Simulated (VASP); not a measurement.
# AlN in VASP: further runs, part 2 of 2

VASP 6.6.1. Earlier steps stand in the parts before.

## (5) Single point, PBE

Input file INCAR:

```
SYSTEM = AlN
  PREC = Accurate
  ENCUT = 520
  EDIFF = 1E-6
  ISMEAR = 0
  SIGMA = 0.05
  LREAL = .False.
  LASPH = .True.
  NELM = 60
  ALGO = Normal
  ISIF = 2
  LWAVE = .False.
  LCHARG = .True.
  GGA = PE
  LELF = .True.
  LVHAR = .True.
  NBANDS = 36
```

Input file KPOINTS:

```
regular mesh
0
Gamma
  9 9 1
  0 0 0
```

Input file POSCAR:

```
AlN
1.0
    3.1302395629      0.0000000000      0.0000000000
   -1.5651197815      2.7108669814      0.0000000000
    0.0000000000      0.0000000000     28.1393661353
N Al
6 6
Direct
    0.3333333333      0.6666666667      0.2665305240
    0.6666666667      0.3333333333      0.3556935071
    0.3333333333      0.6666666667      0.4448564902
    0.6666666667      0.3333333333      0.5340194733
    0.3333333333      0.6666666667      0.6231824564
    0.6666666667      0.3333333333      0.7123454395
    0.6666666667      0.3333333333      0.2876545605
    0.3333333333      0.6666666667      0.3768175436
    0.6666666667      0.3333333333      0.4659805267
    0.3333333333      0.6666666667      0.5551435098
    0.6666666667      0.3333333333      0.6443064929
    0.3333333333      0.6666666667      0.7334694760
```

Potentials or basis: VASP PAW PBE potentials, release 64 (N, Al).

Launch:

```console
$ cat potpaw_PBE.64/N/POTCAR potpaw_PBE.64/Al/POTCAR > POTCAR
$ mpirun -np 1 vasp_std > vasp.out
```

OUTCAR:

```text
SYSTEM = AlN
   PREC = Accurate
   ENCUT = 520
   EDIFF = 1E-6
   ISMEAR = 0
   LREAL = .False.
   LASPH = .True.
   NELM = 60
   ISIF = 2
   GGA = PE

 ion  position               nearest neighbor table
   1  0.333  0.667  0.267-   7 1.90   7 1.90   7 1.90
   2  0.667  0.333  0.356-   8 1.90   8 1.90   8 1.90   7 1.91
   3  0.333  0.667  0.445-   9 1.90   9 1.90   9 1.90   8 1.91
   4  0.667  0.333  0.534-  10 1.90  10 1.90  10 1.90   9 1.91
   5  0.333  0.667  0.623-  11 1.90  11 1.90  11 1.90  10 1.91
   6  0.667  0.333  0.712-  12 1.90  12 1.90  12 1.90  11 1.91
   7  0.667  0.333  0.288-   1 1.90   1 1.90   1 1.90   2 1.91   8 3.09   8 3.09   8 3.09
   8  0.333  0.667  0.377-   2 1.90   2 1.90   2 1.90   3 1.91   7 3.09   9 3.09   7 3.09   9 3.09
                             7 3.09   9 3.09
   9  0.667  0.333  0.466-   3 1.90   3 1.90   3 1.90   4 1.91  10 3.09   8 3.09  10 3.09   8 3.09
                            10 3.09   8 3.09
  10  0.333  0.667  0.555-   4 1.90   4 1.90   4 1.90   5 1.91   9 3.09  11 3.09   9 3.09  11 3.09
                             9 3.09  11 3.09
  11  0.667  0.333  0.644-   5 1.90   5 1.90   5 1.90   6 1.91  12 3.09  10 3.09  10 3.09  12 3.09
                            12 3.09  10 3.09
  12  0.333  0.667  0.733-   6 1.90   6 1.90   6 1.90  11 3.09  11 3.09  11 3.09

  LATTYP: Found a hexagonal cell.
 ALAT       =     3.1302395629
 C/A-ratio  =     8.9895247855

  Lattice vectors:

 A1 = (   3.1302395629,   0.0000000000,   0.0000000000)
 A2 = (  -1.5651197815,   2.7108669814,   0.0000000000)
 A3 = (   0.0000000000,   0.0000000000,  28.1393661353)

Analysis of symmetry for initial positions (statically):
=====================================================================
 Subroutine PRICEL returns:
 Original cell was already a primitive cell.

 Routine SETGRP: Setting up the symmetry group for a
 hexagonal supercell.

 Subroutine GETGRP returns: Found  6 space group operations
 (whereof  6 operations were pure point group operations)
 out of a pool of 24 trial point group operations.

The static configuration has the point symmetry C_3v.

Analysis of symmetry for dynamics (positions and initial velocities):
=====================================================================
 Subroutine PRICEL returns:
 Original cell was already a primitive cell.

 Routine SETGRP: Setting up the symmetry group for a
 hexagonal supercell.

 Subroutine GETGRP returns: Found  6 space group operations
 (whereof  6 operations were pure point group operations)
 out of a pool of 24 trial point group operations.

The dynamic configuration has the point symmetry C_3v.

 Subroutine INISYM returns: Found  6 space group operations
 (whereof  6 operations are pure point group operations),
 and found     1 'primitive' translations

----------------------------------------------------------------------------------------

                                     Primitive cell

  volume of cell :     238.7812

  direct lattice vectors                    reciprocal lattice vectors
     3.130239563  0.000000000  0.000000000     0.319464367  0.184442838  0.000000000
    -1.565119781  2.710866981  0.000000000     0.000000000  0.368885676  0.000000000
     0.000000000  0.000000000 28.139366135     0.000000000  0.000000000  0.035537403

  length of vectors
     3.130239563  3.130239563 28.139366135     0.368885676  0.368885676  0.035537403
[... 74 lines left out ...]
   dimension x,y,z NGXF=    48 NGYF=   48 NGZF=  420
   ions per type =               6   6
   NGX,Y,Z   is equivalent  to a cutoff of  12.75, 12.75, 12.41 a.u.
   NGXF,Y,Z  is equivalent  to a cutoff of  25.49, 25.49, 24.81 a.u.
 SYSTEM =  AlN
   PREC   = accura    normal or accurate (medium, high low for compatibility)
   ISTART =      0    job   : 0-new  1-cont  2-samecut
   ICHARG =      2    charge: 1-file 2-atom 10-const
   ISPIN  =      1    spin polarized calculation?
   LNONCOLLINEAR =      F non collinear calculations
   LSORBIT =      F    spin-orbit coupling
   LASPH  =      T    aspherical Exc in radial PAW
   ENCUT  =  520.0 eV  38.22 Ry    6.18 a.u.   5.82  5.82 52.32*2*pi/ulx,y,z
   NELM   =     60;   NELMIN=  2; NELMDL= -5     # of ELM steps
   EDIFF  = 0.1E-05   stopping-criterion for ELM
   LREAL  =      F    real-space projection
   EDIFFG = 0.1E-04   stopping-criterion for IOM
   NSW    =      0    number of steps for IOM
   IBRION =     -1    ionic relax: 0-MD 1-quasi-New 2-CG
   NFREE  =      0    steps in history (QN), initial steepest desc. (CG)
   ISIF   =      2    stress and relaxation
   ISYM   =      2    0-nonsym 1-usesym 2-fastsym
   POTIM  = 0.5000    time-step for ionic-motion
   TEBEG  =    0.0;   TEEND  =   0.0 temperature during run
   PSTRESS=    0.0 pullay stress
   NELECT =      48.0000    total number of electrons
   NUPDOWN=      -1.0000    fix difference up-down
   EMIN   =  10.00;   EMAX   =-10.00  energy-range for DOS
   EFERMI =   0.00;   METHOD = LEGACY
   ISMEAR =     0;   SIGMA  =   0.05  broadening in eV -4-tet -1-fermi 0-gaus
   EFERMI_NEDOS =   21; number of points for ismear=-14 and -15
   IALGO  =     38    algorithm
   IMIX   =      4    mixing-type and parameters
     AMIX     =   0.40;   BMIX     =  1.00
     AMIX_MAG =   1.60;   BMIX_MAG =  1.00
  volume/ion in A,a.u.               =      19.90       134.28
  Fermi-wavevector in a.u.,A,eV,Ry     =   0.959007  1.812261 12.513208  0.919695
  Thomas-Fermi vector in A             =   2.088165
   LORBIT       =      0    0 simple, 1 ext, 2 COOP (PROOUT), +10 PAW based schemes
   GGA     = PE    functional components
   LHFCALC =     F    Hartree Fock is set to
   AEXX    =    0.0000 exact exchange contribution
   IVDW    =     0    specifies the selected vdW correction
   LEPSILON=     F    determine dielectric tensor
   LRPA    =     F    only Hartree local field effects (RPA)
 non-spin polarized calculation
 Gauss-broadening in eV      SIGMA  =   0.05
  energy-cutoff  :      520.00
  volume of cell :      238.78
 maximum number of plane-waves:      6458
 NGX is ok and might be reduce to    24

 number of electron      47.9999996 magnetization

 Free energy of the ion-electron system (eV)
  ---------------------------------------------------
  ext. energy  EPLUGINS =         0.00000000
  ---------------------------------------------------
  free energy    TOTEN  =       -85.36641789 eV

  energy without entropy =      -85.35341543  energy(sigma->0) =      -85.35991666

 E-fermi :   1.4189     XC(G=0):  -6.4766

 val. band max:        1.4135047064   @ k =   0.2222   0.1111   0.0000
 cond. band min:       1.4356946420   @ k =   0.2222   0.2222   0.0000
 fundamental gap:      0.0221899356
 Fermi energy:         1.4189185649

 k-point     1 :       0.0000    0.0000    0.0000
  band No.  band energies     occupation
      1     -16.1618      2.00000
      2     -15.3177      2.00000
      3     -14.6405      2.00000
      4     -13.9891      2.00000
      5     -13.1983      2.00000
      6     -11.6575      2.00000
[... 457 lines left out ...]
     35       8.9212      0.00000
     36       9.0257      0.00000

------------------------ aborting loop because EDIFF is reached ----------------------------------------

  FORCE on cell =-STRESS in cart. coord.  units (eV):
  Direction    XX          YY          ZZ          XY          YZ          ZX
  --------------------------------------------------------------------------------------
  -------------------------------------------------------------------------------------
  Total       -1.3080336     -1.3080336      0.1659253      0.0000000     -0.0000000      0.0000000
  in kB       -8.7766624     -8.7766624      1.1133279      0.0000000     -0.0000000      0.0000000
  external PRESSURE =      -5.4799990 kB  Pullay stress =       0.0000000 kB

 VOLUME and BASIS-vectors are now :
 -----------------------------------------------------------------------------
  energy-cutoff  :      520.00
  volume of cell :      238.78
      direct lattice vectors                 reciprocal lattice vectors
     3.130239563  0.000000000  0.000000000     0.319464367  0.184442838  0.000000000
    -1.565119781  2.710866981  0.000000000     0.000000000  0.368885676  0.000000000
     0.000000000  0.000000000 28.139366135     0.000000000  0.000000000  0.035537403

 POSITION                                       TOTAL-FORCE (eV/Angst)
 -----------------------------------------------------------------------------------
     -0.00000      1.80724      7.50000         0.000000      0.000000      1.776809
      1.56512      0.90362     10.00899        -0.000000      0.000000      0.824701
     -0.00000      1.80724     12.51798        -0.000000      0.000000      0.670264
      1.56512      0.90362     15.02697         0.000000     -0.000000      0.658615
     -0.00000      1.80724     17.53596         0.000000     -0.000000      0.630498
      1.56512      0.90362     20.04495         0.000000      0.000000      0.394361
      1.56512      0.90362      8.09442         0.000000      0.000000     -2.037462
     -0.00000      1.80724     10.60341        -0.000000      0.000000     -0.766832
      1.56512      0.90362     13.11240        -0.000000      0.000000     -0.673829
     -0.00000      1.80724     15.62139        -0.000000      0.000000     -0.663351
      1.56512      0.90362     18.13038        -0.000000      0.000000     -0.825178
     -0.00000      1.80724     20.63937        -0.000000     -0.000000      0.011405
 -----------------------------------------------------------------------------------
    total drift:                               -0.000000     -0.000000     -0.002317

  FREE ENERGIE OF THE ION-ELECTRON SYSTEM (eV)
  ---------------------------------------------------
  free  energy   TOTEN  =       -85.3664178934 eV

  energy  without entropy=      -85.3534154309  energy(sigma->0) =      -85.35991666
```

Wall time 2.3 min (1 thread of AMD EPYC 9R45 (Zen 5), shared host); peak memory 0.33 GiB.

Results:

- Free energy: -85.3664 eV
- Largest force: 2.037 eV/Å
- Band gap on the k mesh: zero (bands 24 and 25 overlap by 0.30 eV)

Forces in eV/Å, atoms in the order of the input:
```
N    0.000  0.000  1.777
N    0.000  0.000  0.825
N    0.000  0.000  0.670
N    0.000  0.000  0.659
N    0.000  0.000  0.630
N    0.000  0.000  0.394
Al   0.000  0.000 -2.037
Al   0.000  0.000 -0.767
Al   0.000  0.000 -0.674
Al   0.000  0.000 -0.663
Al   0.000  0.000 -0.825
Al   0.000  0.000  0.011
```

Caveat: there is no dipole correction, which matters where the two faces differ.

## (6) Overview

| cell | k mesh | dipole correction | gap on the mesh (eV) | largest force (eV/Å) |
| --- | --- | --- | --- | --- |
| as given, atomic positions A | 1 × 1 × 1 | yes | - | 3.78 |
| as given, atomic positions A | 9 × 9 × 1 | yes | none | 2.09 |
| as given, atomic positions B | 9 × 9 × 1 | yes | none | 0.02 |
| as given, atomic positions A | 9 × 9 × 1 | no | none | 2.04 |

Alike in all rows: task single point; level PBE; potentials or basis VASP PAW PBE potentials, release 64 (N, Al); no spin polarisation; cutoff (eV) 520; smearing gaussian 0.05 eV.

Caveats: some runs use coarse meshes; there is no dipole correction, which matters where the two faces differ (at least some runs).

Absolute energies hang on the potentials; compare differences alone.

The gap in the log of VASP goes by the Fermi energy; the results here count the filled bands.